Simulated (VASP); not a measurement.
# Co (P6_3/mmc) in VASP: notebook

Co is run at these levels: PBE; tasks: single point, relaxation of cell and atoms.

Program: VASP 6.6.1. These are calculated values, not measurements. Logs are shortened: lines on timing, memory, paths and dates and some standing lists are left out, and cuts for length are marked.

## 1. The cell of the first run

It takes space group P6_3/mmc (No. 194, hexagonal). The conventional cell has a = 2.494 Å, b = 2.494 Å, c = 4.028 Å, α = 90.00°, β = 90.00°, γ = 120.00°. Within 3.3 Å of Co (site symmetry -6m2) lie 12 Co at 2.48 to 2.49 Å.

## 2. Single point, PBE, collinear spin, ferromagnetic start

Input file INCAR:

```
SYSTEM = Co
ALGO = Normal ; EDIFF = 1E-6
ENCUT = 520 ; GGA = PE
ISIF = 2 ; ISMEAR = 0
ISPIN = 2 ; LASPH = .TRUE.
LCHARG = .FALSE. ; LMAXMIX = 4
LORBIT = 11 ; LREAL = .FALSE.
LWAVE = .FALSE. ; MAGMOM = 1.69 1.69
NBANDS = 20 ; NELM = 150
PREC = Accurate ; SIGMA = 0.1
```

Input file KPOINTS:

```
k-points
0
G
  14 14 8
  0 0 0
```

Input file POSCAR:

```
Co
1.0
    2.4935221926      0.0000000000      0.0000000000
   -1.2467610963      2.1594535637      0.0000000000
    0.0000000000      0.0000000000      4.0277844638
Co
2
Direct
    0.3333333333      0.6666666667      0.2500000000
    0.6666666667      0.3333333333      0.7500000000
```

Potentials or basis: VASP PAW PBE potentials, release 64 (Co).

Run with:

```
$ cat potpaw_PBE.64/Co/POTCAR > POTCAR
$ mpirun -np 1 vasp_std > vasp.out
```

OUTCAR:

```text
SYSTEM = Co
   EDIFF = 1E-6
   ENCUT = 520
   GGA = PE
   ISIF = 2
   ISMEAR = 0
   ISPIN = 2
   LASPH = .TRUE.
   LORBIT = 11
   LREAL = .FALSE.
   NELM = 150
   PREC = Accurate

 ion  position               nearest neighbor table
   1  0.333  0.667  0.250-   2 2.48   2 2.48   2 2.48   2 2.48   2 2.48   2 2.48
   2  0.667  0.333  0.750-   1 2.48   1 2.48   1 2.48   1 2.48   1 2.48   1 2.48

  LATTYP: Found a hexagonal cell.
 ALAT       =     2.4935221926
 C/A-ratio  =     1.6152992244

  Lattice vectors:

 A1 = (   2.4935221926,   0.0000000000,   0.0000000000)
 A2 = (  -1.2467610963,   2.1594535637,   0.0000000000)
 A3 = (   0.0000000000,   0.0000000000,   4.0277844638)

Analysis of symmetry for initial positions (statically):
=====================================================================
 Subroutine PRICEL returns:
 Original cell was already a primitive cell.

 Routine SETGRP: Setting up the symmetry group for a
 hexagonal supercell.

 Subroutine GETGRP returns: Found 24 space group operations
 (whereof 12 operations were pure point group operations)
 out of a pool of 24 trial point group operations.

The static configuration has the point symmetry D_3d.
 The point group associated with its full space group is D_6h.

Analysis of symmetry for dynamics (positions and initial velocities):
=====================================================================
 Subroutine PRICEL returns:
 Original cell was already a primitive cell.

 Routine SETGRP: Setting up the symmetry group for a
 hexagonal supercell.

 Subroutine GETGRP returns: Found 24 space group operations
 (whereof 12 operations were pure point group operations)
 out of a pool of 24 trial point group operations.

The dynamic configuration has the point symmetry D_3d.
 The point group associated with its full space group is D_6h.

Analysis of structural, dynamic, and magnetic symmetry:
=====================================================================
 Subroutine PRICEL returns:
 Original cell was already a primitive cell.

 Routine SETGRP: Setting up the symmetry group for a
 hexagonal supercell.

 Subroutine GETGRP returns: Found 24 space group operations
 (whereof 12 operations were pure point group operations)
 out of a pool of 24 trial point group operations.

The overall configuration has the point symmetry D_3d.
 The point group associated with its full space group is D_6h.

 Subroutine INISYM returns: Found 24 space group operations
 (whereof 12 operations are pure point group operations),
 and found     1 'primitive' translations

----------------------------------------------------------------------------------------

                                     Primitive cell

  volume of cell :      21.6882

  direct lattice vectors                    reciprocal lattice vectors
     2.493522193  0.000000000  0.000000000     0.401039142  0.231540056  0.000000000
    -1.246761096  2.159453564  0.000000000     0.000000000  0.463080113  0.000000000
     0.000000000  0.000000000  4.027784464     0.000000000  0.000000000  0.248275450

  length of vectors
     2.493522193  2.493522193  4.027784464     0.463080113  0.463080113  0.248275450

  position of ions in fractional coordinates (direct lattice)
     0.333333333  0.666666667  0.250000000
     0.666666667  0.333333333  0.750000000

  ion indices of the primitive-cell ions
   primitive index   ion index
                 1           1
                 2           2

----------------------------------------------------------------------------------------

 KPOINTS: k-points

Automatic generation of k-mesh.
 Grid dimensions read from file:
 generate k-points for:   14   14    8

 Generating k-lattice:

  Cartesian coordinates                     Fractional coordinates (reciprocal lattice)
     0.028645653  0.016538575  0.000000000     0.071428571  0.000000000  0.000000000
     0.000000000  0.033077151  0.000000000     0.000000000  0.071428571  0.000000000
     0.000000000  0.000000000  0.031034431     0.000000000  0.000000000  0.125000000

  Length of vectors
     0.033077151  0.033077151  0.031034431

  Shift w.r.t. Gamma in fractional coordinates (k-lattice)
     0.000000000  0.000000000  0.000000000

 Subroutine IBZKPT returns following result:
 ===========================================

 Found    120 irreducible k-points:

 Following reciprocal coordinates:
            Coordinates               Weight
  0.000000  0.000000  0.000000      1.000000
  0.071429  0.000000  0.000000      6.000000
  0.142857  0.000000  0.000000      6.000000
  0.214286 -0.000000  0.000000      6.000000
  0.285714 -0.000000  0.000000      6.000000
  0.357143  0.000000  0.000000      6.000000
[... 16 lines left out ...]
  0.285714  0.285714  0.000000      6.000000
  0.357143  0.285714  0.000000      6.000000
 [... further k-points ...]
   k-points           NKPTS =    120   k-points in BZ     NKDIM =    120   number of bands    NBANDS=     20
   number of dos      NEDOS =    301   number of ions     NIONS =      2
   total plane-waves  NPLWV =  12000
   dimension x,y,z NGX =    20 NGY =   20 NGZ =   30
   dimension x,y,z NGXF=    40 NGYF=   40 NGZF=   60
   ions per type =               2
   NGX,Y,Z   is equivalent  to a cutoff of  13.33, 13.33, 12.38 a.u.
   NGXF,Y,Z  is equivalent  to a cutoff of  26.67, 26.67, 24.76 a.u.
 SYSTEM =  Co
   PREC   = accura    normal or accurate (medium, high low for compatibility)
   ISTART =      0    job   : 0-new  1-cont  2-samecut
   ICHARG =      2    charge: 1-file 2-atom 10-const
   ISPIN  =      2    spin polarized calculation?
   LNONCOLLINEAR =      F non collinear calculations
   LSORBIT =      F    spin-orbit coupling
   LASPH  =      T    aspherical Exc in radial PAW
   ENCUT  =  520.0 eV  38.22 Ry    6.18 a.u.   4.64  4.64  7.49*2*pi/ulx,y,z
   NELM   =    150;   NELMIN=  2; NELMDL= -5     # of ELM steps
   EDIFF  = 0.1E-05   stopping-criterion for ELM
   LREAL  =      F    real-space projection
   EDIFFG = 0.1E-04   stopping-criterion for IOM
   NSW    =      0    number of steps for IOM
   IBRION =     -1    ionic relax: 0-MD 1-quasi-New 2-CG
   NFREE  =      0    steps in history (QN), initial steepest desc. (CG)
   ISIF   =      2    stress and relaxation
   ISYM   =      2    0-nonsym 1-usesym 2-fastsym
   POTIM  = 0.5000    time-step for ionic-motion
   TEBEG  =    0.0;   TEEND  =   0.0 temperature during run
   PSTRESS=    0.0 pullay stress
   NELECT =      18.0000    total number of electrons
   NUPDOWN=      -1.0000    fix difference up-down
   EMIN   =  10.00;   EMAX   =-10.00  energy-range for DOS
   EFERMI =   0.00;   METHOD = LEGACY
   ISMEAR =     0;   SIGMA  =   0.10  broadening in eV -4-tet -1-fermi 0-gaus
   EFERMI_NEDOS =   21; number of points for ismear=-14 and -15
   IALGO  =     38    algorithm
   IMIX   =      4    mixing-type and parameters
     AMIX     =   0.40;   BMIX     =  1.00
     AMIX_MAG =   1.60;   BMIX_MAG =  1.00
  volume/ion in A,a.u.               =      10.84        73.18
  Fermi-wavevector in a.u.,A,eV,Ry     =   1.538478  2.907301 32.203818  2.366914
  Thomas-Fermi vector in A             =   2.644841
   LORBIT       =     11    0 simple, 1 ext, 2 COOP (PROOUT), +10 PAW based schemes
   GGA     = PE    functional components
   LHFCALC =     F    Hartree Fock is set to
   AEXX    =    0.0000 exact exchange contribution
   IVDW    =     0    specifies the selected vdW correction
   LEPSILON=     F    determine dielectric tensor
   LRPA    =     F    only Hartree local field effects (RPA)
 spin polarized calculation
 Gauss-broadening in eV      SIGMA  =   0.10
  energy-cutoff  :      520.00
  volume of cell :       21.69
 maximum number of plane-waves:       597
 NGX is ok and might be reduce to    20

 number of electron      17.9999996 magnetization       3.1443368

 Free energy of the ion-electron system (eV)
  ---------------------------------------------------
  ext. energy  EPLUGINS =         0.00000000
  ---------------------------------------------------
  free energy    TOTEN  =       -14.07034351 eV

  energy without entropy =      -14.06041043  energy(sigma->0) =      -14.06537697

 E-fermi :  10.2658     XC(G=0): -13.4064

 val. band max:       10.2649960561   @ k =   0.2143   0.1429   0.0000
 cond. band min:      10.2707878721   @ k =   0.3571   0.0714   0.0000
 fundamental gap:      0.0057918160
 Fermi energy:        10.2657504271

 spin component 1

 k-point     1 :       0.0000    0.0000    0.0000
  band No.  band energies     occupation
      1       1.3593      1.00000
      2       5.1482      1.00000
      3       7.6764      1.00000
      4       7.6903      1.00000
      5       7.6903      1.00000
      6       8.0036      1.00000
[... 12 lines left out ...]
     19      36.1463      0.00000
     20      36.1463      0.00000
[... 507 lines left out ...]
 k-point    24 :       0.3571    0.2857    0.0000
  band No.  band energies     occupation
      1       5.9717      1.00000
      2       6.2860      1.00000
      3       6.3322      1.00000
      4       6.6994      1.00000
      5       7.3814      1.00000
      6       7.4980      1.00000
[... 12 lines left out ...]
     19      27.0894      0.00000
     20      42.8933      0.00000

 [... further k-points ...]

 spin component 2

 k-point     1 :       0.0000    0.0000    0.0000
  band No.  band energies     occupation
      1       1.3403      1.00000
      2       6.0674      1.00000
      3       9.2767      1.00000
      4       9.2928      1.00000
      5       9.2928      1.00000
      6       9.6594      1.00000
[... 12 lines left out ...]
     19      36.4197      0.00000
     20      36.4197      0.00000
[... 507 lines left out ...]
 k-point    24 :       0.3571    0.2857    0.0000
  band No.  band energies     occupation
      1       7.2509      1.00000
      2       7.2712      1.00000
      3       7.4455      1.00000
      4       7.6231      1.00000
      5       8.8564      1.00000
      6       8.9543      1.00000
[... 12 lines left out ...]
     19      27.4539      0.00000
     20      43.0537      0.00000

 [... further k-points ...]
[... 5 lines left out ...]
  --------------------------------------------------------------------------------------
  -------------------------------------------------------------------------------------
  Total       -0.1279276     -0.1279276     -0.1354829      0.0000000      0.0000000      0.0000000
  in kB       -9.4504293     -9.4504293    -10.0085668      0.0000000      0.0000000      0.0000000
  external PRESSURE =      -9.6364752 kB  Pullay stress =       0.0000000 kB

 VOLUME and BASIS-vectors are now :
 -----------------------------------------------------------------------------
  energy-cutoff  :      520.00
  volume of cell :       21.69
      direct lattice vectors                 reciprocal lattice vectors
     2.493522193  0.000000000  0.000000000     0.401039142  0.231540056  0.000000000
    -1.246761096  2.159453564  0.000000000     0.000000000  0.463080113  0.000000000
     0.000000000  0.000000000  4.027784464     0.000000000  0.000000000  0.248275450

 POSITION                                       TOTAL-FORCE (eV/Angst)
 -----------------------------------------------------------------------------------
     -0.00000      1.43964      1.00695        -0.000000      0.000000      0.000000
      1.24676      0.71982      3.02084         0.000000     -0.000000      0.000000
 -----------------------------------------------------------------------------------
    total drift:                               -0.000000      0.000000     -0.000000

  FREE ENERGIE OF THE ION-ELECTRON SYSTEM (eV)
  ---------------------------------------------------
  free  energy   TOTEN  =       -14.0703435081 eV

  energy  without entropy=      -14.0604104276  energy(sigma->0) =      -14.06537697

 total charge

# of ion       s       p       d       tot
------------------------------------------
    1        0.488   0.520   7.267   8.274
    2        0.488   0.520   7.267   8.274
--------------------------------------------------
tot          0.975   1.041  14.533  16.549

 magnetization (x)

# of ion       s       p       d       tot
------------------------------------------
    1       -0.016  -0.057   1.666   1.594
    2       -0.016  -0.057   1.666   1.594
--------------------------------------------------
tot         -0.032  -0.113   3.333   3.188
```

Wall time 40 s (1 thread of Intel Xeon 6975P-C (Granite Rapids), shared host); peak memory 0.19 GiB.

Results:

```
Free energy                                           : -14.0703 eV
Pressure                                              : -1.0 GPa
Net moment                                            : 3.14 μB per cell
Site moments                                          : Co +1.59 μB
Valence electrons inside the program's atomic spheres : Co 8.27
```

## 3. Single point, PBE, collinear spin, ferromagnetic start

Input file INCAR:

```
SYSTEM = Co
PREC = Accurate
ENCUT = 520
EDIFF = 1E-6
ISMEAR = 0
SIGMA = 0.2
LREAL = .False.
LASPH = .True.
NELM = 150
ALGO = Normal
ISIF = 2
LWAVE = .False.
LCHARG = .False.
ISPIN = 2
MAGMOM = 1.69 1.69
LORBIT = 11
LMAXMIX = 4
GGA = PE
NBANDS = 20
```

Input file KPOINTS:

```
Automatic mesh
0
Gamma
  14 14 8
  0 0 0
```

POSCAR is that of step 2.

Potentials or basis: VASP PAW PBE potentials, release 64 (Co).

Run with:

```
$ cat potpaw_PBE.64/Co/POTCAR > POTCAR
$ mpirun -np 1 vasp_std > vasp.out
```

OUTCAR:

```text
SYSTEM = Co
   PREC = Accurate
   ENCUT = 520
   EDIFF = 1E-6
   ISMEAR = 0
   LREAL = .False.
   LASPH = .True.
   NELM = 150
   ISIF = 2
   ISPIN = 2
   LORBIT = 11
   GGA = PE

 ion  position               nearest neighbor table
   1  0.333  0.667  0.250-   2 2.48   2 2.48   2 2.48   2 2.48   2 2.48   2 2.48
   2  0.667  0.333  0.750-   1 2.48   1 2.48   1 2.48   1 2.48   1 2.48   1 2.48

  LATTYP: Found a hexagonal cell.
 ALAT       =     2.4935221926
 C/A-ratio  =     1.6152992244

  Lattice vectors:

 A1 = (   2.4935221926,   0.0000000000,   0.0000000000)
 A2 = (  -1.2467610963,   2.1594535637,   0.0000000000)
 A3 = (   0.0000000000,   0.0000000000,   4.0277844638)

[... 1323 lines left out ...]
  energy-cutoff  :      520.00
  volume of cell :       21.69
      direct lattice vectors                 reciprocal lattice vectors
     2.493522193  0.000000000  0.000000000     0.401039142  0.231540056  0.000000000
    -1.246761096  2.159453564  0.000000000     0.000000000  0.463080113  0.000000000
     0.000000000  0.000000000  4.027784464     0.000000000  0.000000000  0.248275450

 POSITION                                       TOTAL-FORCE (eV/Angst)
 -----------------------------------------------------------------------------------
     -0.00000      1.43964      1.00695        -0.000000      0.000000      0.000000
      1.24676      0.71982      3.02084         0.000000      0.000000      0.000000
 -----------------------------------------------------------------------------------
    total drift:                               -0.000000      0.000000     -0.000000

  FREE ENERGIE OF THE ION-ELECTRON SYSTEM (eV)
  ---------------------------------------------------
  free  energy   TOTEN  =       -14.0850553054 eV

  energy  without entropy=      -14.0463299826  energy(sigma->0) =      -14.06569264

 total charge

# of ion       s       p       d       tot
------------------------------------------
    1        0.488   0.521   7.265   8.274
    2        0.488   0.521   7.265   8.274
--------------------------------------------------
tot          0.976   1.042  14.531  16.549

 magnetization (x)

# of ion       s       p       d       tot
------------------------------------------
    1       -0.015  -0.055   1.676   1.606
    2       -0.015  -0.055   1.676   1.606
--------------------------------------------------
tot         -0.031  -0.110   3.352   3.212
```

Run time: 40 s. Hardware: 1 thread of Intel Xeon 6975P-C (Granite Rapids), shared host; peak memory 0.19 GiB.

What came out:

| Quantity | Value |
| --- | --- |
| Free energy | -14.0851 eV |
| Pressure | -0.6 GPa |
| Net moment | 3.17 μB per cell |
| Site moments | Co +1.61 μB |
| Valence electrons inside the program's atomic spheres | Co 8.27 |

Stress tensor (GPa, compression positive):
```
-0.68  0.00  0.00
 0.00 -0.68  0.00
 0.00  0.00 -0.49
```

Levels at points of the mesh, in eV from the Fermi level:
Spin up:
```csv
k point,band 7,band 8,band 9,band 10,band 11,band 12,band 13,band 14
"(0.00, 0.00, 0.00)",-2.27,-1.93,-1.93,-0.82,-0.82,-0.06,6.38,21.97
"(0.50, 0.00, 0.00)",-2.17,-0.69,-0.59,-0.54,1.31,3.32,9.70,10.35
"(0.00, 0.00, 0.50)",-2.65,-2.65,-1.13,-1.13,-1.13,-1.13,15.06,15.06
"(0.50, 0.00, 0.50)",-1.05,-1.05,-0.60,-0.60,1.61,1.61,7.27,7.27
```
Spin down:
```tsv
k point	band 3	band 4	band 5	band 6	band 7	band 8	band 9	band 10	band 11	band 12
(0.00, 0.00, 0.00)	-0.98	-0.97	-0.97	-0.60	-0.60	-0.18	-0.18	-0.13	1.04	1.04
(0.50, 0.00, 0.00)	-3.24	-1.86	-1.12	-1.03	-0.62	1.16	1.30	1.33	2.52	4.28
(0.00, 0.00, 0.50)	-1.54	-1.54	-1.03	-1.03	-1.03	-1.03	0.70	0.70	0.70	0.70
(0.50, 0.00, 0.50)	-2.37	-2.37	-0.07	-0.07	0.24	0.24	1.26	1.26	2.20	2.20
```

## 4. Single point, PBE, collinear spin, ferromagnetic start

Input file INCAR:

```
PREC     = Accurate       # precision mode
ENCUT    = 520            # plane-wave cutoff, eV
EDIFF    = 1E-7           # SCF threshold, eV
ISMEAR   = 0              # smearing method
SIGMA    = 0.3            # smearing width, eV
LREAL    = False          # projectors in reciprocal space
LASPH    = True           # aspherical terms in the spheres
NELM     = 150            # most SCF steps
ALGO     = Normal         # electronic algorithm
ISIF     = 2              # what is computed and relaxed
LWAVE    = False          # write WAVECAR
LCHARG   = False          # write CHGCAR
ISPIN    = 2              # spin polarisation
MAGMOM   = 1.69 1.69      # initial moments
LORBIT   = 11             # projections on sites
LMAXMIX  = 4              # l up to which the mixer works
GGA      = PE             # functional
NBANDS   = 20             # bands
```

Input file KPOINTS:

```
Automatic mesh
0
Gamma
  14 14 8
```

POSCAR is that of step 3.

Run with:

```
$ cat potpaw_PBE.64/Co/POTCAR > POTCAR
$ mpirun -np 1 vasp_std > vasp.out
```

Run time: 45 s. Hardware: 1 thread of Intel Xeon 6975P-C (Granite Rapids), shared host; peak memory 0.19 GiB.

It converged, with:

```yaml
Free_energy: -14.1091 eV
Pressure: -0.2 GPa
Net_moment: 3.19 μB per cell
Site_moments: Co +1.61 μB
Valence_electrons_inside_the_program's_atomic_spheres: Co 8.27
```

Stress tensor (GPa, compression positive):
```
-0.40  0.00  0.00
 0.00 -0.40  0.00
 0.00  0.00  0.13
```

Levels at points of the mesh, in eV from the Fermi level:
Spin up:
| k point | band 8 | band 9 | band 10 | band 11 | band 12 | band 13 | band 14 | band 15 |
| --- | --- | --- | --- | --- | --- | --- | --- | --- |
| (0.00, 0.00, 0.00) | -1.93 | -1.93 | -0.83 | -0.83 | -0.06 | 6.38 | 21.96 | 24.52 |
| (0.50, 0.00, 0.00) | -0.70 | -0.60 | -0.54 | 1.31 | 3.32 | 9.70 | 10.35 | 12.75 |
| (0.00, 0.00, 0.50) | -2.65 | -1.14 | -1.14 | -1.14 | -1.14 | 15.06 | 15.06 | 22.69 |
| (0.50, 0.00, 0.50) | -1.06 | -0.60 | -0.60 | 1.60 | 1.60 | 7.26 | 7.26 | 18.33 |
Spin down:
```csv
k point,band 3,band 4,band 5,band 6,band 7,band 8,band 9,band 10,band 11,band 12
"(0.00, 0.00, 0.00)",-0.98,-0.96,-0.96,-0.60,-0.60,-0.18,-0.18,-0.13,1.04,1.04
"(0.50, 0.00, 0.00)",-3.24,-1.86,-1.12,-1.03,-0.62,1.17,1.30,1.33,2.53,4.28
"(0.00, 0.00, 0.50)",-1.53,-1.53,-1.03,-1.03,-1.03,-1.03,0.70,0.70,0.70,0.70
"(0.50, 0.00, 0.50)",-2.37,-2.37,-0.07,-0.07,0.24,0.24,1.27,1.27,2.20,2.20
```

Caveat: so wide a smearing shifts energies and pressures.

(Continued in part 2 of 2.)
